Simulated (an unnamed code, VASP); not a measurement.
## Two plane-wave programs on SnSe

File INCAR:

```
ALGO = Normal
EDIFF = 1E-6
ENCUT = 520
GGA = RP
ISIF = 2
ISMEAR = -1
IVDW = 12
LASPH = True
LCHARG = False
LREAL = False
LWAVE = False
NBANDS = 50
NELM = 80
PREC = Accurate
SIGMA = 0.05
```

File KPOINTS:

```
k-points
0
Gamma
  3 6 6
```

Contents of POSCAR:

```
SnSe
1.0
   11.5702803916      0.0000000000      0.0000000000
    0.0000000000      4.2451379020      0.0000000000
    0.0000000000      0.0000000000      4.5186909410
Sn Se
4 4
Direct
    0.8770000000      0.7500000000      0.9090000000
    0.6230000000      0.2500000000      0.4090000000
    0.3770000000      0.7500000000      0.5910000000
    0.1230000000      0.2500000000      0.0910000000
    0.6430000000      0.7500000000      0.9840000000
    0.8570000000      0.2500000000      0.4840000000
    0.1430000000      0.7500000000      0.5160000000
    0.3570000000      0.2500000000      0.0160000000
```

File input.yaml:

```yaml
crystal:
  lattice:
    - [11.5702803916, 0.0, 0.0]
    - [0.0, 4.245137902, 0.0]
    - [0.0, 0.0, 4.518690941]
  atoms:
    - { symbol: Sn, position: [0.877, 0.75, 0.909] }
    - { symbol: Sn, position: [0.623, 0.25, 0.409] }
    - { symbol: Sn, position: [0.377, 0.75, 0.591] }
    - { symbol: Sn, position: [0.123, 0.25, 0.091] }
    - { symbol: Se, position: [0.643, 0.75, 0.984] }
    - { symbol: Se, position: [0.857, 0.25, 0.484] }
    - { symbol: Se, position: [0.143, 0.75, 0.516] }
    - { symbol: Se, position: [0.357, 0.25, 0.016] }
hamiltonian:
  xc: rpbe
  pseudopotentials: { kind: paw }
  dispersion: d3bj
kpoints:
  mp_grid: { grid: [3, 6, 6] }
scf:
  occupations: { method: fermi_dirac, width: 0.05 }
output:
  forces: true
  stress: true
  eigenvalues: true
```

Alike in both runs: task single point; functional RPBE; dispersion D3(BJ); k mesh 3 × 6 × 6; occupations fermi-dirac, width 0.05 eV; no spin polarisation.

|  | VASP | unnamed code |
| --- | --- | --- |
| version | VASP 6.6.1 | unnamed code |
| potentials or method | VASP PAW PBE potentials, release 64 (Sn_d, Se) | unnamed-code PAW |
| plane-wave cutoff (eV) | 520 | 420 |
| valence electrons in the cell | 80 | 120 |

The unnamed code gave:

```
gap on the k mesh at the Fermi level (eV)                     : 0.62
least direct gap on the mesh (eV)                             : 0.78
pressure (GPa)                                                : -10.1
traceless stress, the component that is largest in VASP (GPa) : 1.81
rms of the force components (eV/Å)                            : 0.057
```

Task: Which values does VASP return?

Result: gap on the k mesh at the Fermi level (eV): 0.61; least direct gap on the mesh (eV): 0.77; pressure (GPa): -10.0; traceless stress, the component that is largest in VASP (GPa): 1.83; rms of the force components (eV/Å): 0.057.

VASP's potentials were made for PBE, not for RPBE. Atom by atom the forces differ by 0.008 eV/Å (rms over components). VASP's potentials hold 80 valence electrons a cell and the unnamed code's 120, so a difference there can come from the potentials and not from the codes.

Noted on the unnamed code's run: odd divisions of the mesh miss points on the zone boundary, where band edges often lie, so the gap on the mesh can be too wide.

Run times:

|  | VASP | unnamed code |
| --- | --- | --- |
| wall time | not given | 4.4 s |
| run on | 1 core | 2 threads |
| processor | AMD EPYC 7R13 | AMD EPYC 9R45 (Zen 5) |
| launch command | `mpirun -np 1 vasp_std > vasp.out` | `dft run input.yaml --threads 2 --pin off --max-ram 5120MiB --backend cpu --events-out ev --progress --plain --runs-dir out` |

Each time is that of a single run on a shared host, so it is rough. A time includes anything else that the run computed. The unnamed code was a development build.
